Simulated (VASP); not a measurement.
Set up this calculation in VASP 6.6.1, as the native input.

```yaml
Task: relaxation of cell and atoms
Functional: PBEsol
Potentials_or_basis: VASP PAW PBE potentials, release 64 (Zn)
Cutoff: 600 eV
k_mesh: 6 × 6 × 4
Occupations: gaussian, width 0.1 eV
Spin: no spin polarisation
Dipole_correction: no
Further_INCAR_settings: ALGO = Normal; EDIFF = 1e-06; IBRION = 2; EDIFFG = -0.04; NSW = 90; ISIF = 3
```

The structure of Zn lies in POSCAR:

```
Zn
1.0
    3.6151095483      0.0000000000      0.0000000000
   -1.8075547742      3.1307767064      0.0000000000
    0.0000000000      0.0000000000      4.1014627979
Zn
3
Direct
    0.2254000000      0.0000000000      0.3333333333
    0.0000000000      0.2254000000      0.6666666667
    0.7746000000      0.7746000000      0.0000000000
```

These files were run (other wordings do the same):

INCAR

```
PREC = Accurate ; ENCUT = 600
EDIFF = 1E-6 ; ISMEAR = 0
SIGMA = 0.1 ; LREAL = False
LASPH = True ; NELM = 60
ALGO = Normal ; ISIF = 3
LWAVE = False ; LCHARG = False
GGA = PS ; IBRION = 2
NSW = 90 ; EDIFFG = -0.04
```

KPOINTS

```
regular mesh
0
Gamma
  6 6 4
```

Potentials or basis: VASP PAW PBE potentials, release 64 (Zn).

The run is started by

```sh
$ cat potpaw_PBE.64/Zn/POTCAR > POTCAR
$ mpirun -np 1 vasp_std > vasp.out
```

Results of the run:

The relaxed volume is 16.96 Å³/atom and the relaxed cell is a = 3.624 Å, b = 3.624 Å, c = 4.474 Å, α = 90.00°, β = 90.00°, γ = 120.00°. The space group after relaxing (to 0.1 Å) is Pm-3m (No. 221). The energy gained by relaxing is 1169.8 meV/atom and the ionic steps are 10. The pressure after relaxing is 0.3 GPa and the largest force after relaxing is 0.021 eV/Å. The band gap on the k mesh is zero (bands 18 and 19 overlap by 8.49 eV).

Caveat: the k points lie up to 0.35 Å⁻¹ apart in the final cell, too coarse for converged energies and pressures of a metal; the PAW data sets were made with another functional, which shifts forces and pressure a little.

It took 91 s on 1 thread of AMD EPYC 9R45 96-Core Processor (Zen 5), with other jobs on the host, peak memory 0.16 GiB.
